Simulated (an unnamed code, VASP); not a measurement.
# One calculation of AlFe, two programs

```
CELL_PARAMETERS angstrom
3.02647 0.00000 0.00000
0.00000 3.02647 0.00000
0.00000 0.00000 2.51409
ATOMIC_POSITIONS crystal
Al 0.00000 0.00000 0.00000
Fe 0.50000 0.50000 0.50000
```

Alike in both runs: task single point; functional PBEsol; k mesh 18 × 18 × 18; occupations gaussian, width 0.15 eV; collinear spin.

|  | VASP | unnamed code |
| --- | --- | --- |
| version | VASP 6.6.1 | unnamed code |
| potentials or method | VASP PAW PBE potentials, release 64 (Al, Fe) | scalar-relativistic, plane waves, PAW |
| plane-wave cutoff (eV) | 520 | 520 |
| valence electrons in the cell | 11 | 19 |

|  | VASP | unnamed code | unnamed code less VASP |
| --- | --- | --- | --- |
| gap on the k mesh at the Fermi level (eV) | none | none | - |
| pressure (GPa) | 6.4 | 6.1 | -0.25 |
| traceless stress, the component that is largest in VASP (GPa) | 19.19 | 19.11 | -0.087 |
| net moment per atom (μB) | 0.53 | 0.53 | -0.001 |
| size of the moment on the site where the two differ most (μB) | 0.03 | 0.04 | +0.010 |

VASP's potentials were made for PBE, not for PBEsol. Site moments also hang on the region over which each program counts them. A gap of «none» marks a metal or a gap that the smearing closes. VASP's potentials hold 11 valence electrons a cell and the unnamed code's 19, so a difference there can come from the potentials and not from the codes.

Time and hardware:

|  | VASP | unnamed code |
| --- | --- | --- |
| wall time | not given | 35 s |
| run on | 1 core | 1 thread |
| processor | AMD EPYC 9R45 (Zen 5) | Arm Neoverse V2 |
| launch command | `mpirun -np 1 vasp_std > vasp.out` | `dft run input.yaml --threads 1 --pin off --max-ram 2048MiB --backend cpu --events-out ev --progress --plain --runs-dir out` |

Each time is that of a single run on a shared host, so it is rough. A time includes anything else that the run computed. The unnamed code was a development build. These times show the scale of the cost.
